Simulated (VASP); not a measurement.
# In in VASP: a series of runs

In is run at these levels: PBE; tasks: electric field gradients.

Everything below comes from runs of VASP 6.6.1. Logs are shortened: lines on timing, memory, paths and dates and some standing lists are left out, and cuts for length are marked.

**1. The cell of the first run**

It takes space group I4/mmm (No. 139, tetragonal). The conventional cell has a = 3.662 Å, b = 3.662 Å, c = 3.814 Å, α = 90.00°, β = 90.00°, γ = 90.00°. Within 4.2 Å of In (site symmetry 4/mmm) lie 14 In at 3.22 to 3.81 Å.

**2. Electric field gradients, PBE (x and y stretched by -4 %, z held)**

Input file INCAR:

```
SYSTEM = In
PREC     = Accurate       ! precision mode
ENCUT    = 520            ! plane-wave cutoff, eV
EDIFF    = 1E-8           ! SCF threshold, eV
ISMEAR   = -1             ! smearing method
SIGMA    = 0.05           ! smearing width, eV
LREAL    = .FALSE.        ! projectors in reciprocal space
LASPH    = .TRUE.         ! aspherical terms in the spheres
NELM     = 80             ! most SCF steps
ALGO     = Normal         ! electronic algorithm
ISIF     = 2              ! what is computed and relaxed
LWAVE    = .FALSE.        ! write WAVECAR
LCHARG   = .FALSE.        ! write CHGCAR
GGA      = PE             ! functional
LEFG     = .TRUE.       
NBANDS   = 12             ! bands
```

Input file KPOINTS:

```
regular mesh
0
G
  15 15 15
  0 0 0
```

Input file POSCAR:

```
In
1.0
   -1.8308774052      1.8308774052      1.9071639637
    1.8308774052     -1.8308774052      1.9071639637
    1.8308774052      1.8308774052     -1.9071639637
In
1
Direct
    0.0000000000      0.0000000000      0.0000000000
```

Potentials or basis: VASP PAW PBE potentials, release 64 (In_d).

Command:

```
$ cat potpaw_PBE.64/In_d/POTCAR > POTCAR
$ mpirun -np 1 vasp_std > vasp.out
```

OUTCAR:

```text
SYSTEM = In
   PREC = Accurate
   ENCUT = 520
   EDIFF = 1E-8
   ISMEAR = -1
   LREAL = .FALSE.
   LASPH = .TRUE.
   NELM = 80
   ISIF = 2
   GGA = PE

 ion  position               nearest neighbor table
   1  0.000  0.000  0.000-

  LATTYP: Found a body centered tetragonal cell.
 ALAT       =     3.6617548104
 C/A-ratio  =     1.0416666666

  Lattice vectors:

 A1 = (  -1.8308774052,   1.8308774052,   1.9071639637)
 A2 = (   1.8308774052,  -1.8308774052,   1.9071639637)
 A3 = (   1.8308774052,   1.8308774052,  -1.9071639637)

Analysis of symmetry for initial positions (statically):
=====================================================================
 Subroutine PRICEL returns:
 Original cell was already a primitive cell.

 Routine SETGRP: Setting up the symmetry group for a
 body centered tetragonal supercell.

 Subroutine GETGRP returns: Found 16 space group operations
 (whereof 16 operations were pure point group operations)
 out of a pool of 16 trial point group operations.

The static configuration has the point symmetry D_4h.

Analysis of symmetry for dynamics (positions and initial velocities):
=====================================================================
 Subroutine PRICEL returns:
 Original cell was already a primitive cell.

 Routine SETGRP: Setting up the symmetry group for a
 body centered tetragonal supercell.

 Subroutine GETGRP returns: Found 16 space group operations
 (whereof 16 operations were pure point group operations)
 out of a pool of 16 trial point group operations.

The dynamic configuration has the point symmetry D_4h.

 Subroutine INISYM returns: Found 16 space group operations
 (whereof 16 operations are pure point group operations),
 and found     1 'primitive' translations

----------------------------------------------------------------------------------------

                                     Primitive cell

  volume of cell :      25.5721

  direct lattice vectors                    reciprocal lattice vectors
    -1.830877405  1.830877405  1.907163964     0.000000000  0.273093107  0.262169383
     1.830877405 -1.830877405  1.907163964     0.273093107  0.000000000  0.262169383
     1.830877405  1.830877405 -1.907163964     0.273093107  0.273093107  0.000000000

  length of vectors
     3.215820040  3.215820040  3.215820040     0.378566547  0.378566547  0.386211976

  position of ions in fractional coordinates (direct lattice)
     0.000000000  0.000000000  0.000000000

  ion indices of the primitive-cell ions
   primitive index   ion index
                 1           1

----------------------------------------------------------------------------------------

 KPOINTS: regular mesh

Automatic generation of k-mesh.
 Grid dimensions read from file:
 generate k-points for:   15   15   15

 Generating k-lattice:

  Cartesian coordinates                     Fractional coordinates (reciprocal lattice)
     0.000000000  0.018206207  0.017477959     0.066666667  0.000000000  0.000000000
     0.018206207  0.000000000  0.017477959     0.000000000  0.066666667  0.000000000
     0.018206207  0.018206207  0.000000000     0.000000000  0.000000000  0.066666667

  Length of vectors
     0.025237770  0.025237770  0.025747465

  Shift w.r.t. Gamma in fractional coordinates (k-lattice)
     0.000000000  0.000000000  0.000000000

 Subroutine IBZKPT returns following result:
 ===========================================

 Found    288 irreducible k-points:

 Following reciprocal coordinates:
            Coordinates               Weight
  0.000000  0.000000  0.000000      1.000000
  0.066667 -0.000000  0.000000      8.000000
  0.133333 -0.000000  0.000000      8.000000
  0.200000 -0.000000  0.000000      8.000000
  0.266667 -0.000000  0.000000      8.000000
  0.333333 -0.000000  0.000000      8.000000
[... 16 lines left out ...]
  0.133333  0.133333  0.000000      8.000000
  0.200000  0.133333 -0.000000     16.000000
 [... further k-points ...]
   k-points           NKPTS =    288   k-points in BZ     NKDIM =    288   number of bands    NBANDS=     12
   number of dos      NEDOS =    301   number of ions     NIONS =      1
   total plane-waves  NPLWV =  13824
   dimension x,y,z NGX =    24 NGY =   24 NGZ =   24
   dimension x,y,z NGXF=    48 NGYF=   48 NGZF=   48
   ions per type =               1
   NGX,Y,Z   is equivalent  to a cutoff of  12.41, 12.41, 12.41 a.u.
   NGXF,Y,Z  is equivalent  to a cutoff of  24.81, 24.81, 24.81 a.u.
 SYSTEM =  In
   PREC   = accura    normal or accurate (medium, high low for compatibility)
   ISTART =      0    job   : 0-new  1-cont  2-samecut
   ICHARG =      2    charge: 1-file 2-atom 10-const
   ISPIN  =      1    spin polarized calculation?
   LNONCOLLINEAR =      F non collinear calculations
   LSORBIT =      F    spin-orbit coupling
   LASPH  =      T    aspherical Exc in radial PAW
   ENCUT  =  520.0 eV  38.22 Ry    6.18 a.u.   5.98  5.98  5.98*2*pi/ulx,y,z
   NELM   =     80;   NELMIN=  2; NELMDL= -5     # of ELM steps
   EDIFF  = 0.1E-07   stopping-criterion for ELM
   LREAL  =      F    real-space projection
   EDIFFG = 0.1E-06   stopping-criterion for IOM
   NSW    =      0    number of steps for IOM
   IBRION =     -1    ionic relax: 0-MD 1-quasi-New 2-CG
   NFREE  =      0    steps in history (QN), initial steepest desc. (CG)
   ISIF   =      2    stress and relaxation
   ISYM   =      2    0-nonsym 1-usesym 2-fastsym
   POTIM  = 0.5000    time-step for ionic-motion
   TEBEG  =    0.0;   TEEND  =   0.0 temperature during run
   PSTRESS=    0.0 pullay stress
   NELECT =      13.0000    total number of electrons
   NUPDOWN=      -1.0000    fix difference up-down
   EMIN   =  10.00;   EMAX   =-10.00  energy-range for DOS
   EFERMI =   0.00;   METHOD = LEGACY
   ISMEAR =    -1;   SIGMA  =   0.05  broadening in eV -4-tet -1-fermi 0-gaus
   EFERMI_NEDOS =   21; number of points for ismear=-14 and -15
   IALGO  =     38    algorithm
   IMIX   =      4    mixing-type and parameters
     AMIX     =   0.40;   BMIX     =  1.00
     AMIX_MAG =   1.60;   BMIX_MAG =  1.00
  volume/ion in A,a.u.               =      25.57       172.57
  Fermi-wavevector in a.u.,A,eV,Ry     =   1.306573  2.469065 23.226964  1.707134
  Thomas-Fermi vector in A             =   2.437366
   LORBIT       =      0    0 simple, 1 ext, 2 COOP (PROOUT), +10 PAW based schemes
   GGA     = PE    functional components
   LHFCALC =     F    Hartree Fock is set to
   AEXX    =    0.0000 exact exchange contribution
   IVDW    =     0    specifies the selected vdW correction
   LEPSILON=     F    determine dielectric tensor
   LRPA    =     F    only Hartree local field effects (RPA)
 non-spin polarized calculation
  energy-cutoff  :      520.00
  volume of cell :       25.57
 maximum number of plane-waves:       707
   NGX = 11   NGY = 11   NGZ = 11

 number of electron      12.9999997 magnetization

 Free energy of the ion-electron system (eV)
  ---------------------------------------------------
  ext. energy  EPLUGINS =         0.00000000
  ---------------------------------------------------
  free energy    TOTEN  =        -2.52952854 eV

  energy without entropy =       -2.52589538  energy(sigma->0) =       -2.52771196

 E-fermi :   7.7739     XC(G=0): -10.3642

 val. band max:        7.7719862108   @ k =   0.2000   0.2000   0.2000
 cond. band min:       7.8114665903   @ k =  -0.4000  -0.4000   0.2667
 fundamental gap:      0.0394803795
 Fermi energy:         7.7738603336

 k-point     1 :       0.0000    0.0000    0.0000
  band No.  band energies     occupation
      1      -6.9354      2.00000
      2      -6.9354      2.00000
      3      -6.9015      2.00000
      4      -6.6504      2.00000
      5      -6.6174      2.00000
      6      -1.9127      2.00000
      7      18.9350      0.00000
      8      19.2055      0.00000
      9      19.2055      0.00000
     10      20.5193      0.00000
     11      21.1514      0.00000
     12      21.1514      0.00000

 k-point     2 :       0.0667   -0.0000    0.0000
  band No.  band energies     occupation
      1      -6.9315      2.00000
      2      -6.9302      2.00000
      3      -6.8911      2.00000
      4      -6.6541      2.00000
      5      -6.6198      2.00000
      6      -1.8093      2.00000
      7      17.8701      0.00000
      8      18.7031      0.00000
      9      18.8572      0.00000
     10      20.1883      0.00000
     11      20.7770      0.00000
     12      20.8003      0.00000

 k-point     3 :       0.1333   -0.0000    0.0000
  band No.  band energies     occupation
      1      -6.9394      2.00000
      2      -6.9181      2.00000
      3      -6.8425      2.00000
      4      -6.6651      2.00000
      5      -6.6249      2.00000
      6      -1.4968      2.00000
      7      15.5813      0.00000
      8      17.6838      0.00000
      9      18.2195      0.00000
     10      19.8094      0.00000
     11      20.1181      0.00000
     12      20.6906      0.00000
[... 286 lines left out ...]
 k-point    23 :       0.1333    0.1333    0.0000
  band No.  band energies     occupation
      1      -6.9469      2.00000
      2      -6.9142      2.00000
      3      -6.7260      2.00000
      4      -6.6883      2.00000
      5      -6.6365      2.00000
      6      -0.6693      2.00000
      7      13.1236      0.00000
      8      14.0786      0.00000
      9      16.7830      0.00000
     10      20.0044      0.00000
     11      20.2818      0.00000
     12      22.3718      0.00000

 k-point    24 :       0.2000    0.1333   -0.0000
  band No.  band energies     occupation
      1      -6.9636      2.00000
      2      -6.9059      2.00000
      3      -6.6918      2.00000
      4      -6.6579      2.00000
      5      -6.6403      2.00000
      6       0.0686      2.00000
      7      11.1574      0.00000
      8      12.9933      0.00000
      9      16.0104      0.00000
     10      19.7328      0.00000
     11      20.8504      0.00000
     12      22.5438      0.00000

 [... further k-points ...]
[... 5 lines left out ...]
  --------------------------------------------------------------------------------------
  -------------------------------------------------------------------------------------
  Total        0.5227533      0.5227533      0.5980355      0.0000000     -0.0000000      0.0000000
  in kB       32.7522248     32.7522248     37.4689029      0.0000000     -0.0000000      0.0000000
  external PRESSURE =      34.3244508 kB  Pullay stress =       0.0000000 kB

 VOLUME and BASIS-vectors are now :
 -----------------------------------------------------------------------------
  energy-cutoff  :      520.00
  volume of cell :       25.57
      direct lattice vectors                 reciprocal lattice vectors
    -1.830877405  1.830877405  1.907163964     0.000000000  0.273093107  0.262169383
     1.830877405 -1.830877405  1.907163964     0.273093107  0.000000000  0.262169383
     1.830877405  1.830877405 -1.907163964     0.273093107  0.273093107  0.000000000

 POSITION                                       TOTAL-FORCE (eV/Angst)
 -----------------------------------------------------------------------------------
      0.00000      0.00000      0.00000         0.000000      0.000000      0.000000
 -----------------------------------------------------------------------------------
    total drift:                                0.000000      0.000000     -0.000000

  FREE ENERGIE OF THE ION-ELECTRON SYSTEM (eV)
  ---------------------------------------------------
  free  energy   TOTEN  =        -2.5295285356 eV

  energy  without entropy=       -2.5258953763  energy(sigma->0) =       -2.52771196

 Electric field gradients (V/A^2)
---------------------------------------------------------------------
 ion       V_xx      V_yy      V_zz      V_xy      V_xz      V_yz
---------------------------------------------------------------------
   1       1.488     1.488    -2.976    -0.002    -0.002    -0.002
---------------------------------------------------------------------

 Electric field gradients after diagonalization (V/A^2)
 (convention: |V_zz| > |V_xx| > |V_yy|)
----------------------------------------------------------------------
 ion       V_xx      V_yy      V_zz     asymmetry (V_yy - V_xx)/ V_zz
----------------------------------------------------------------------
   1       1.490     1.486    -2.976       0.001
----------------------------------------------------------------------

           NMR quadrupolar parameters

 Cq : quadrupolar parameter    Cq=e*Q*V_zz/h
 eta: asymmetry parameters     (V_yy - V_xx)/ V_zz
 Q  : nuclear electric quadrupole moment in mb (millibarn)
----------------------------------------------------------------------
 ion       Cq(MHz)       eta       Q (mb)
----------------------------------------------------------------------
   1      -0.007       0.001       1.000
----------------------------------------------------------------------
```

Run time: 25 s. Hardware: 1 thread of Intel Xeon Platinum 8559C (Emerald Rapids), shared host; peak memory 0.2 GiB.

What came out:

| Quantity | Value |
| --- | --- |
| Free energy | -2.5295 eV |
| Pressure | 3.4 GPa |

Stress tensor (GPa, compression positive):
```
3.28 0.00 0.00
0.00 3.28 0.00
0.00 0.00 3.75
```

Electric field gradients, principal values (V/Å²):
| atom | least | middle | greatest (by size) |
| --- | --- | --- | --- |
| 1 In | 1.486 | 1.490 | -2.976 |

Caveat: the cell differs from its parent crystal (x and y stretched by -4 %, z held); without QUAD_EFG the Cq values of the log hold for a quadrupole moment of 1 mb, not for the nuclei; spin-orbit coupling is left out, which moves the levels of the heavy elements.

**3. Electric field gradients, PBE (x and y stretched by -4 %, z held)**

Input file INCAR:

```
ALGO = Normal
EDIFF = 1E-8
ENCUT = 520
GGA = PE
ISIF = 2
ISMEAR = -1
LASPH = T
LCHARG = F
LEFG = T
LREAL = F
LWAVE = F
NBANDS = 12
NELM = 100
PREC = Accurate
SIGMA = 0.05
```

Input file KPOINTS:

```
k-points
0
Gamma
  15 15 15
```

POSCAR is that of step 2.

Potentials or basis: VASP PAW PBE potentials, release 64 (In_d).

Command:

```
$ cat potpaw_PBE.64/In_d/POTCAR > POTCAR
$ mpirun -np 1 vasp_std > vasp.out
```

OUTCAR:

```text
EDIFF = 1E-8
   ENCUT = 520
   GGA = PE
   ISIF = 2
   ISMEAR = -1
   LASPH = T
   LREAL = F
   NELM = 100
   PREC = Accurate

 ion  position               nearest neighbor table
   1  0.000  0.000  0.000-

  LATTYP: Found a body centered tetragonal cell.
 ALAT       =     3.6617548104
 C/A-ratio  =     1.0416666666

  Lattice vectors:

 A1 = (  -1.8308774052,   1.8308774052,   1.9071639637)
 A2 = (   1.8308774052,  -1.8308774052,   1.9071639637)
 A3 = (   1.8308774052,   1.8308774052,  -1.9071639637)

Analysis of symmetry for initial positions (statically):
=====================================================================
 Subroutine PRICEL returns:
 Original cell was already a primitive cell.

 Routine SETGRP: Setting up the symmetry group for a
[... 541 lines left out ...]
  in kB       32.7522248     32.7522248     37.4689029      0.0000000     -0.0000000      0.0000000
  external PRESSURE =      34.3244508 kB  Pullay stress =       0.0000000 kB

 VOLUME and BASIS-vectors are now :
 -----------------------------------------------------------------------------
  energy-cutoff  :      520.00
  volume of cell :       25.57
      direct lattice vectors                 reciprocal lattice vectors
    -1.830877405  1.830877405  1.907163964     0.000000000  0.273093107  0.262169383
     1.830877405 -1.830877405  1.907163964     0.273093107  0.000000000  0.262169383
     1.830877405  1.830877405 -1.907163964     0.273093107  0.273093107  0.000000000

 POSITION                                       TOTAL-FORCE (eV/Angst)
 -----------------------------------------------------------------------------------
      0.00000      0.00000      0.00000         0.000000      0.000000      0.000000
 -----------------------------------------------------------------------------------
    total drift:                                0.000000      0.000000     -0.000000

  FREE ENERGIE OF THE ION-ELECTRON SYSTEM (eV)
  ---------------------------------------------------
  free  energy   TOTEN  =        -2.5295285356 eV

  energy  without entropy=       -2.5258953763  energy(sigma->0) =       -2.52771196

 Electric field gradients (V/A^2)
---------------------------------------------------------------------
 ion       V_xx      V_yy      V_zz      V_xy      V_xz      V_yz
---------------------------------------------------------------------
   1       1.488     1.488    -2.976    -0.002    -0.002    -0.002
---------------------------------------------------------------------

 Electric field gradients after diagonalization (V/A^2)
 (convention: |V_zz| > |V_xx| > |V_yy|)
----------------------------------------------------------------------
 ion       V_xx      V_yy      V_zz     asymmetry (V_yy - V_xx)/ V_zz
----------------------------------------------------------------------
   1       1.490     1.486    -2.976       0.001
----------------------------------------------------------------------

           NMR quadrupolar parameters

 Cq : quadrupolar parameter    Cq=e*Q*V_zz/h
 eta: asymmetry parameters     (V_yy - V_xx)/ V_zz
 Q  : nuclear electric quadrupole moment in mb (millibarn)
----------------------------------------------------------------------
 ion       Cq(MHz)       eta       Q (mb)
----------------------------------------------------------------------
   1      -0.007       0.001       1.000
----------------------------------------------------------------------
```

stdout:

```text
POSCAR found type information on POSCAR In
 POSCAR found :  1 types and       1 ions
 scaLAPACK will be used
 LDA part: xc-table for (Slater+PW92), standard interpolation
 POSCAR, INCAR and KPOINTS ok, starting setup
 FFT: planning ... GRIDC
 FFT: planning ... GRID_SOFT
 FFT: planning ... GRID
 WAVECAR not read
 entering main loop
ion   1
```

It took 29 s on 1 thread of Intel Xeon Platinum 8559C (Emerald Rapids), shared host; peak memory 0.2 GiB.

What came out:

```yaml
Free_energy: -2.5295 eV
Pressure: 3.4 GPa
```

Levels at points of the mesh, in eV from the Fermi level:
```tsv
k point	band 3	band 4	band 5	band 6	band 7	band 8	band 9	band 10
(0.00, 0.00, 0.00)	-14.68	-14.42	-14.39	-9.69	11.16	11.43	11.43	12.75
```

Electric field gradients, principal values (V/Å²):
| atom | least | middle | greatest (by size) |
| --- | --- | --- | --- |
| 1 In | 1.486 | 1.490 | -2.976 |

Caveat: the cell differs from its parent crystal (x and y stretched by -4 %, z held); without QUAD_EFG the Cq values of the log hold for a quadrupole moment of 1 mb, not for the nuclei; spin-orbit coupling is left out, which moves the levels of the heavy elements.

[end of part 1 of 2]
